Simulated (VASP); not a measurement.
Runs of VASP 6.6.1 on GePd. The structure is that of space group Pm-3m (No. 221), or close to it. The cells are those of the table. 

| level | U | cell | cutoff (eV) | gap on the mesh (eV) | pressure (GPa) |
| --- | --- | --- | --- | --- | --- |
| BLYP | - | a = 3.172 Å, 2 atoms | 500 | none | 9.6 |
| PBE | - | a = 3.174 Å, 2 atoms | 500 | none | (a) |
| r2SCAN+U | Pd d U = 5.0 eV | a = 3.172 Å, 2 atoms | 550 | none | -7.8 |
| r2SCAN+U | Pd d U = 8.0 eV | a = 3.172 Å, 2 atoms | 550 | none | -11.3 |

Alike in all rows: potentials or basis VASP PAW PBE potentials, release 64 (Ge_d, Pd); no spin polarisation; k mesh 8 × 8 × 8; smearing fermi-dirac 0.05 eV.

Fill in the values left out.

(a) 0.0.

Caveats: the PAW data sets were made with another functional, which shifts forces and pressure a little (at least some runs); the cell stands under tension (at least some runs); U without spin polarisation on a metal has little footing (at least some runs); the U is typed as a test and isn't derived for this compound (at least some runs); the cell stands under pressure (at least some runs).

A k mesh can miss the band edges, and the runs leave out spin-orbit coupling on Ge, Pd.

A gap of «none» marks levels without a gap at the run's occupations.

Wall time of the runs with 2 atoms in the input: PBE single point, 5.8 s; BLYP single point, 22 s; r2SCAN+U single point (2 runs), 66 s to 1.8 min each. They ran on one MPI rank of AMD EPYC (Zen 3) or Intel Xeon 8481C. Launch command: `mpirun -np 1 vasp_std > vasp.out`. This isn't a like-for-like benchmark. The hosts were shared, so the times are rough.
